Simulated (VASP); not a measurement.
# Pt (P6_3/mmc) in VASP: notebook

The runs below take Pt through relaxation of cell and atoms, with PBE.

All numbers are computed with VASP 6.6.1; they aren't measurements. Logs are shortened: lines on timing, memory, paths and dates and some standing lists are left out, and cuts for length are marked.

## 1. The cell of the first run

It takes space group P6_3/mmc (No. 194, hexagonal). The conventional cell has a = 2.770 Å, b = 2.770 Å, c = 4.523 Å, α = 90.00°, β = 90.00°, γ = 120.00°. Within 3.7 Å of Pt (site symmetry -6m2) lie 12 Pt at 2.77 Å.

This isn't the form of Pt at room conditions, which is fcc.

## 2. Relaxation of cell and atoms, PBE

INCAR reads:

```
PREC = Accurate
ENCUT = 500
EDIFF = 1E-7
ISMEAR = 0
SIGMA = 0.1
LREAL = F
LASPH = T
NELM = 120
ALGO = Normal
ISIF = 3
LWAVE = F
LCHARG = F
GGA = PE
IBRION = 2
NSW = 80
EDIFFG = -0.02
GGA_COMPAT = F
NELMIN = 4
```

KPOINTS reads:

```
regular mesh
0
Gamma
  9 9 5
```

POSCAR reads:

```
Pt
1.0
    2.7700000000      0.0000000000      0.0000000000
   -1.3850000000      2.3988903685      0.0000000000
    0.0000000000      0.0000000000      4.5234100000
Pt
2
Direct
    0.3333333333      0.6666666667      0.2500000000
    0.6666666667      0.3333333333      0.7500000000
```

Potentials or basis: VASP PAW PBE potentials, release 64 (Pt).

The run is started by

```bash
$ cat potpaw_PBE.64/Pt/POTCAR > POTCAR
$ mpirun -np 1 vasp_std > vasp.out
```

OUTCAR:

```text
PREC = Accurate
   ENCUT = 500
   EDIFF = 1E-7
   ISMEAR = 0
   LREAL = F
   LASPH = T
   NELM = 120
   ISIF = 3
   GGA = PE
   IBRION = 2
   NSW = 80
   EDIFFG = -0.02
   NELMIN = 4

 ion  position               nearest neighbor table
   1  0.333  0.667  0.250-   2 2.77   2 2.77   2 2.77   2 2.77   2 2.77   2 2.77
   2  0.667  0.333  0.750-   1 2.77   1 2.77   1 2.77   1 2.77   1 2.77   1 2.77

  LATTYP: Found a hexagonal cell.
 ALAT       =     2.7700000000
 C/A-ratio  =     1.6330000000

  Lattice vectors:

 A1 = (   2.7700000000,   0.0000000000,   0.0000000000)
 A2 = (  -1.3850000000,   2.3988903685,   0.0000000000)
 A3 = (   0.0000000000,   0.0000000000,   4.5234100000)

Analysis of symmetry for initial positions (statically):
=====================================================================
 Subroutine PRICEL returns:
 Original cell was already a primitive cell.

 Routine SETGRP: Setting up the symmetry group for a
 hexagonal supercell.

 Subroutine GETGRP returns: Found 24 space group operations
 (whereof 12 operations were pure point group operations)
 out of a pool of 24 trial point group operations.

The static configuration has the point symmetry D_3d.
 The point group associated with its full space group is D_6h.

Analysis of symmetry for dynamics (positions and initial velocities):
=====================================================================
 Subroutine PRICEL returns:
 Original cell was already a primitive cell.

 Routine SETGRP: Setting up the symmetry group for a
 hexagonal supercell.

 Subroutine GETGRP returns: Found 24 space group operations
 (whereof 12 operations were pure point group operations)
 out of a pool of 24 trial point group operations.

The dynamic configuration has the point symmetry D_3d.
 The point group associated with its full space group is D_6h.

 Subroutine INISYM returns: Found 24 space group operations
 (whereof 12 operations are pure point group operations),
 and found     1 'primitive' translations

----------------------------------------------------------------------------------------

                                     Primitive cell

  volume of cell :      30.0577

  direct lattice vectors                    reciprocal lattice vectors
     2.770000000  0.000000000  0.000000000     0.361010830  0.208429700  0.000000000
    -1.385000000  2.398890369  0.000000000     0.000000000  0.416859400  0.000000000
     0.000000000  0.000000000  4.523410000     0.000000000  0.000000000  0.221072156

  length of vectors
     2.770000000  2.770000000  4.523410000     0.416859400  0.416859400  0.221072156

  position of ions in fractional coordinates (direct lattice)
     0.333333333  0.666666667  0.250000000
     0.666666667  0.333333333  0.750000000

  ion indices of the primitive-cell ions
   primitive index   ion index
                 1           1
                 2           2

----------------------------------------------------------------------------------------

 KPOINTS: regular mesh

Automatic generation of k-mesh.
 Grid dimensions read from file:
 generate k-points for:    9    9    5

 Generating k-lattice:

  Cartesian coordinates                     Fractional coordinates (reciprocal lattice)
     0.040112314  0.023158856  0.000000000     0.111111111 -0.000000000  0.000000000
     0.000000000  0.046317711  0.000000000     0.000000000  0.111111111  0.000000000
     0.000000000  0.000000000  0.044214431     0.000000000  0.000000000  0.200000000

  Length of vectors
     0.046317711  0.046317711  0.044214431

  Shift w.r.t. Gamma in fractional coordinates (k-lattice)
     0.000000000  0.000000000  0.000000000

 Subroutine IBZKPT returns following result:
 ===========================================

 Found     36 irreducible k-points:

 Following reciprocal coordinates:
            Coordinates               Weight
  0.000000  0.000000  0.000000      1.000000
  0.111111  0.000000  0.000000      6.000000
  0.222222 -0.000000  0.000000      6.000000
  0.333333 -0.000000  0.000000      6.000000
  0.444444 -0.000000  0.000000      6.000000
  0.111111  0.111111  0.000000      6.000000
[... 16 lines left out ...]
  0.333333  0.222222  0.200000     24.000000
  0.333333  0.333333  0.200000      4.000000
 [... further k-points ...]
   k-points           NKPTS =     36   k-points in BZ     NKDIM =     36   number of bands    NBANDS=     14
   number of dos      NEDOS =    301   number of ions     NIONS =      2
   total plane-waves  NPLWV =  14400
   dimension x,y,z NGX =    20 NGY =   20 NGZ =   36
   dimension x,y,z NGXF=    40 NGYF=   40 NGZF=   72
   ions per type =               2
   NGX,Y,Z   is equivalent  to a cutoff of  12.00, 12.00, 13.23 a.u.
   NGXF,Y,Z  is equivalent  to a cutoff of  24.01, 24.01, 26.46 a.u.
 SYSTEM =  unknown system
   PREC   = accura    normal or accurate (medium, high low for compatibility)
   ISTART =      0    job   : 0-new  1-cont  2-samecut
   ICHARG =      2    charge: 1-file 2-atom 10-const
   ISPIN  =      1    spin polarized calculation?
   LNONCOLLINEAR =      F non collinear calculations
   LSORBIT =      F    spin-orbit coupling
   LASPH  =      T    aspherical Exc in radial PAW
   ENCUT  =  500.0 eV  36.75 Ry    6.06 a.u.   5.05  5.05  8.25*2*pi/ulx,y,z
   NELM   =    120;   NELMIN=  4; NELMDL= -5     # of ELM steps
   EDIFF  = 0.1E-06   stopping-criterion for ELM
   LREAL  =      F    real-space projection
   EDIFFG = -.2E-01   stopping-criterion for IOM
   NSW    =     80    number of steps for IOM
   IBRION =      2    ionic relax: 0-MD 1-quasi-New 2-CG
   NFREE  =      1    steps in history (QN), initial steepest desc. (CG)
   ISIF   =      3    stress and relaxation
   ISYM   =      2    0-nonsym 1-usesym 2-fastsym
   POTIM  = 0.5000    time-step for ionic-motion
   TEBEG  =    0.0;   TEEND  =   0.0 temperature during run
   PSTRESS=    0.0 pullay stress
   NELECT =      20.0000    total number of electrons
   NUPDOWN=      -1.0000    fix difference up-down
   EMIN   =  10.00;   EMAX   =-10.00  energy-range for DOS
   EFERMI =   0.00;   METHOD = LEGACY
   ISMEAR =     0;   SIGMA  =   0.10  broadening in eV -4-tet -1-fermi 0-gaus
   EFERMI_NEDOS =   21; number of points for ismear=-14 and -15
   IALGO  =     38    algorithm
   IMIX   =      4    mixing-type and parameters
     AMIX     =   0.40;   BMIX     =  1.00
     AMIX_MAG =   1.60;   BMIX_MAG =  1.00
  volume/ion in A,a.u.               =      15.03       101.42
  Fermi-wavevector in a.u.,A,eV,Ry     =   1.429221  2.700836 27.792257  2.042673
  Thomas-Fermi vector in A             =   2.549198
   LORBIT       =      0    0 simple, 1 ext, 2 COOP (PROOUT), +10 PAW based schemes
   GGA     = PE    functional components
   LHFCALC =     F    Hartree Fock is set to
   AEXX    =    0.0000 exact exchange contribution
   IVDW    =     0    specifies the selected vdW correction
   LEPSILON=     F    determine dielectric tensor
   LRPA    =     F    only Hartree local field effects (RPA)
 conjugate gradient relaxation of ions
 non-spin polarized calculation
 Gauss-broadening in eV      SIGMA  =   0.10
  energy-cutoff  :      500.00
  volume of cell :       30.06
 maximum number of plane-waves:       774
   NGX = 11   NGY = 11   NGZ = 17

--------------------------------------- Ionic step        1  -------------------------------------------

 number of electron      20.0000001 magnetization

 Free energy of the ion-electron system (eV)
  ---------------------------------------------------
  ext. energy  EPLUGINS =         0.00000000
  ---------------------------------------------------
  free energy    TOTEN  =       -12.03764498 eV

  energy without entropy =      -12.01760492  energy(sigma->0) =      -12.02762495

------------------------ aborting loop because EDIFF is reached ----------------------------------------

  FORCE on cell =-STRESS in cart. coord.  units (eV):
  Direction    XX          YY          ZZ          XY          YZ          ZX
  --------------------------------------------------------------------------------------
  -------------------------------------------------------------------------------------
  Total        1.5829760      1.5829760      3.4798390      0.0000000     -0.0000000      0.0000000
  in kB       84.3779139     84.3779139    185.4870584      0.0000000     -0.0000000      0.0000000
  external PRESSURE =     118.0809621 kB  Pullay stress =       0.0000000 kB
[... 21 lines left out ...]
  energy  without entropy=      -12.0176049212  energy(sigma->0) =      -12.02762495

--------------------------------------- Ionic step        2  -------------------------------------------

 number of electron      19.9999994 magnetization

 E-fermi :   8.5576     XC(G=0): -12.5881

 val. band max:        8.5192361188   @ k =   0.2222  -0.0000   0.0000
 cond. band min:       8.5700042096   @ k =   0.3333  -0.0000   0.0000
 fundamental gap:      0.0507680908
 Fermi energy:         8.5576216315

 k-point     1 :       0.0000    0.0000    0.0000
  band No.  band energies     occupation
      1      -0.0452      2.00000
      2       2.5507      2.00000
      3       5.3597      2.00000
      4       5.6975      2.00000
      5       5.6975      2.00000
      6       6.0214      2.00000
      7       6.0214      2.00000
      8       6.9529      2.00000
      9       6.9529      2.00000
     10       8.3580      1.99524
     11       8.3580      1.99524
     12       8.4244      1.94052
     13      12.8025      0.00000
     14      23.6902      0.00000
[... 375 lines left out ...]
 k-point    24 :       0.3333    0.3333    0.2000
  band No.  band energies     occupation
      1       4.2021      2.00000
      2       4.4244      2.00000
      3       4.4244      2.00000
      4       5.0078      2.00000
      5       5.5293      2.00000
      6       5.5293      2.00000
      7       6.4525      2.00000
      8       7.6261      2.00000
      9       8.1414      2.00000
     10       8.1415      2.00000
     11      12.7743      0.00000
     12      12.7743      0.00000
     13      14.5528      0.00000
     14      17.5451      0.00000

 [... further k-points ...]
[... 5 lines left out ...]
  --------------------------------------------------------------------------------------
  -------------------------------------------------------------------------------------
  Total       -4.7907688     -4.7907688     -3.6808346      0.0000000      0.0000000      0.0000000
  in kB     -218.5782100   -218.5782100   -167.9376035      0.0000000      0.0000000      0.0000000
  external PRESSURE =    -201.6980078 kB  Pullay stress =       0.0000000 kB
[... 129 lines left out ...]
  energy  without entropy=      -12.1120892446  energy(sigma->0) =      -12.11929528

--------------------------------------- Ionic step        6  -------------------------------------------

 number of electron      19.9999999 magnetization

 Free energy of the ion-electron system (eV)
  ---------------------------------------------------
  ext. energy  EPLUGINS =         0.00000000
  ---------------------------------------------------
  free energy    TOTEN  =       -12.12810386 eV

  energy without entropy =      -12.11443041  energy(sigma->0) =      -12.12126714

 E-fermi :  10.4932     XC(G=0): -13.2411

 val. band max:       10.4760279401   @ k =   0.4444  -0.0000   0.0000
 cond. band min:      10.5420455773   @ k =   0.3333   0.1111   0.2000
 fundamental gap:      0.0660176372
 Fermi energy:        10.4931688547

 k-point     1 :       0.0000    0.0000    0.0000
  band No.  band energies     occupation
      1       0.7284      2.00000
      2       3.3776      2.00000
      3       6.5104      2.00000
      4       7.0364      2.00000
      5       7.0364      2.00000
      6       7.4053      2.00000
      7       7.4053      2.00000
      8       8.6542      2.00000
      9       8.6542      2.00000
     10       9.7414      2.00000
     11      10.2469      1.99950
     12      10.2469      1.99950
     13      15.1919      0.00000
     14      25.5905      0.00000
[... 375 lines left out ...]
 k-point    24 :       0.3333    0.3333    0.2000
  band No.  band energies     occupation
      1       5.2559      2.00000
      2       5.5851      2.00000
      3       5.5851      2.00000
      4       6.1958      2.00000
      5       6.8042      2.00000
      6       6.8042      2.00000
      7       7.8647      2.00000
      8       9.2486      2.00000
      9       9.9382      2.00000
     10       9.9382      2.00000
     11      15.2250      0.00000
     12      15.2250      0.00000
     13      17.0199      0.00000
     14      20.3113      0.00000

 [... further k-points ...]
[... 5 lines left out ...]
  --------------------------------------------------------------------------------------
  -------------------------------------------------------------------------------------
  Total       -0.0049159     -0.0049159      0.0150610      0.0000000      0.0000000     -0.0000000
  in kB       -0.2506925     -0.2506925      0.7680563      0.0000000      0.0000000     -0.0000000
  external PRESSURE =       0.0888904 kB  Pullay stress =       0.0000000 kB
[... 17 lines left out ...]
  FREE ENERGIE OF THE ION-ELECTRON SYSTEM (eV)
  ---------------------------------------------------
  free  energy   TOTEN  =       -12.1281038617 eV

  energy  without entropy=      -12.1144304126  energy(sigma->0) =      -12.12126714

 reached required accuracy - stopping structural energy minimisation
```

Run time: 55 s. Hardware: 1 thread of Intel Xeon 8481C, shared host; peak memory 0.15 GiB.

Results:

```
Free energy                           : -12.1281 eV
Relaxed volume                        : 15.71 Å³/atom
Relaxed cell                          : a = 2.755 Å, b = 2.755 Å, c = 4.779 Å, α = 90.00°, β = 90.00°, γ = 120.00°
Space group after relaxing (to 0.1 Å) : P6_3/mmc (No. 194)
Energy gained by relaxing             : 45.2 meV/atom
Ionic steps                           : 6
Pressure after relaxing               : 0.0 GPa
Band gap on the k mesh                : zero (bands 10 and 11 overlap by 1.04 eV)
```

The path:
```tsv
step	energy change (eV)	largest force (eV/Å)	pressure (GPa)	volume (Å³)
1	0.0000	0.0000	11.81	30.06
2	0.1810	0.0000	-20.17	35.12
3	-0.0606	0.0000	-1.97	31.62
4	-0.0607	0.0000	-1.56	31.57
5	-0.0889	0.0000	-0.47	31.45
6	-0.0905	0.0000	0.01	31.42
```

Final structure:
```yaml
crystal:
  lattice:
    - [2.75532, 0.00000, 0.00000]
    - [-1.37766, 2.38618, 0.00000]
    - [0.00000, 0.00000, 4.77854]
  atoms:
    - { symbol: Pt, position: [0.33333, 0.66667, 0.25000] }
    - { symbol: Pt, position: [0.66667, 0.33333, 0.75000] }
```

Levels at points of the mesh, in eV from the Fermi level:
| k point | band 6 | band 7 | band 8 | band 9 | band 10 | band 11 | band 12 | band 13 | band 14 |
| --- | --- | --- | --- | --- | --- | --- | --- | --- | --- |
| (0.00, 0.00, 0.00) | -3.09 | -3.09 | -1.84 | -1.84 | -0.75 | -0.25 | -0.25 | 4.70 | 15.10 |

Caveat: spin-orbit coupling is left out, which moves the levels of the heavy elements.

## 3. Relaxation of cell and atoms, PBE

This run uses another cell than the first one, of 15.74 Å³/atom.

INCAR reads:

```
ALGO = Normal
EDIFF = 1E-7
EDIFFG = -0.02
ENCUT = 500
GGA = PE
GGA_COMPAT = False
IBRION = 2
ISIF = 3
ISMEAR = 0
LASPH = True
LCHARG = False
LREAL = False
LWAVE = False
NELM = 120
NELMIN = 4
NSW = 80
PREC = Accurate
SIGMA = 0.1
```

KPOINTS reads:

```
k-points
0
Gamma
  9 9 5
```

POSCAR reads:

```
Pt
1.0
    2.7564633637      0.0000000000      0.0000000000
   -1.3782316818      2.3871672975      0.0000000000
    0.0000000000      0.0000000000      4.7829387583
Pt
2
Direct
    0.3333333333      0.6666666667      0.2500000000
    0.6666666667      0.3333333333      0.7500000000
```

Potentials or basis: VASP PAW PBE potentials, release 64 (Pt).

The run is started by

```bash
$ cat potpaw_PBE.64/Pt/POTCAR > POTCAR
$ mpirun -np 1 vasp_std > vasp.out
```

OUTCAR:

```text
EDIFF = 1E-7
   EDIFFG = -0.02
   ENCUT = 500
   GGA = PE
   IBRION = 2
   ISIF = 3
   ISMEAR = 0
   LASPH = True
   LREAL = False
   NELM = 120
   NELMIN = 4
   NSW = 80
   PREC = Accurate

 ion  position               nearest neighbor table
   1  0.333  0.667  0.250-   2 2.87   2 2.87   2 2.87   2 2.87   2 2.87   2 2.87
   2  0.667  0.333  0.750-   1 2.87   1 2.87   1 2.87   1 2.87   1 2.87   1 2.87

  LATTYP: Found a hexagonal cell.
 ALAT       =     2.7564633637
 C/A-ratio  =     1.7351722578

  Lattice vectors:

 A1 = (   2.7564633637,   0.0000000000,   0.0000000000)
 A2 = (  -1.3782316818,   2.3871672975,   0.0000000000)
 A3 = (   0.0000000000,   0.0000000000,   4.7829387583)

Analysis of symmetry for initial positions (statically):
=====================================================================
 Subroutine PRICEL returns:
[... 264 lines left out ...]
 k-point     1 :       0.0000    0.0000    0.0000
  band No.  band energies     occupation
      1       0.7292      2.00000
      2       3.3766      2.00000
      3       6.5080      2.00000
      4       7.0378      2.00000
      5       7.0378      2.00000
      6       7.4059      2.00000
      7       7.4059      2.00000
      8       8.6592      2.00000
      9       8.6592      2.00000
     10       9.7394      2.00000
     11      10.2492      1.99950
     12      10.2492      1.99950
     13      15.1880      0.00000
     14      25.5951      0.00000
[... 377 lines left out ...]
      1       5.2581      2.00000
      2       5.5877      2.00000
      3       5.5877      2.00000
      4       6.1972      2.00000
      5       6.8052      2.00000
      6       6.8052      2.00000
      7       7.8644      2.00000
      8       9.2477      2.00000
      9       9.9390      2.00000
     10       9.9390      2.00000
     11      15.2314      0.00000
     12      15.2314      0.00000
     13      17.0257      0.00000
     14      20.3145      0.00000

 [... further k-points ...]
[... 5 lines left out ...]
  --------------------------------------------------------------------------------------
  -------------------------------------------------------------------------------------
  Total        0.0072854      0.0072854     -0.0068452      0.0000000      0.0000000      0.0000000
  in kB        0.3715712      0.3715712     -0.3491219      0.0000000      0.0000000      0.0000000
  external PRESSURE =       0.1313402 kB  Pullay stress =       0.0000000 kB
[... 17 lines left out ...]
  FREE ENERGIE OF THE ION-ELECTRON SYSTEM (eV)
  ---------------------------------------------------
  free  energy   TOTEN  =       -12.1290670750 eV

  energy  without entropy=      -12.1154234778  energy(sigma->0) =      -12.12224528

 reached required accuracy - stopping structural energy minimisation
```

Wall time 23 s (1 thread of Intel Xeon (Emerald Rapids), shared host); peak memory 0.15 GiB.

What came out:

* Free energy: -12.1291 eV
* Relaxed volume: 15.71 Å³/atom
* Relaxed cell: a = 2.755 Å, b = 2.755 Å, c = 4.780 Å, α = 90.00°, β = 90.00°, γ = 120.00°
* Space group after relaxing (to 0.1 Å): P6_3/mmc (No. 194)
* Energy gained by relaxing: 0.0 meV/atom
* Ionic steps: 3
* Pressure after relaxing: 0.0 GPa
* Band gap on the k mesh: zero (bands 10 and 11 overlap by 1.04 eV)

Final structure:
```cif
data_structure
_symmetry_space_group_name_H-M 'P 1'
_symmetry_Int_Tables_number 1
_cell_length_a 2.7547
_cell_length_b 2.7547
_cell_length_c 4.7800
_cell_angle_alpha 90.000
_cell_angle_beta 90.000
_cell_angle_gamma 120.000
_cell_volume 31.41
loop_
_atom_site_label
_atom_site_type_symbol
_atom_site_fract_x
_atom_site_fract_y
_atom_site_fract_z
_atom_site_occupancy
Pt1 Pt 0.33333 0.66667 0.25000 1
Pt2 Pt 0.66667 0.33333 0.75000 1
```

Levels at points of the mesh, in eV from the Fermi level:
| k point | band 8 | band 9 | band 10 | band 11 | band 12 | band 13 |
| --- | --- | --- | --- | --- | --- | --- |
| (0.00, 0.00, 0.00) | -1.84 | -1.84 | -0.76 | -0.25 | -0.25 | 4.69 |

Caveat: spin-orbit coupling is left out, which moves the levels of the heavy elements.

The gap in the log of VASP goes by the Fermi energy; the results here count the filled bands.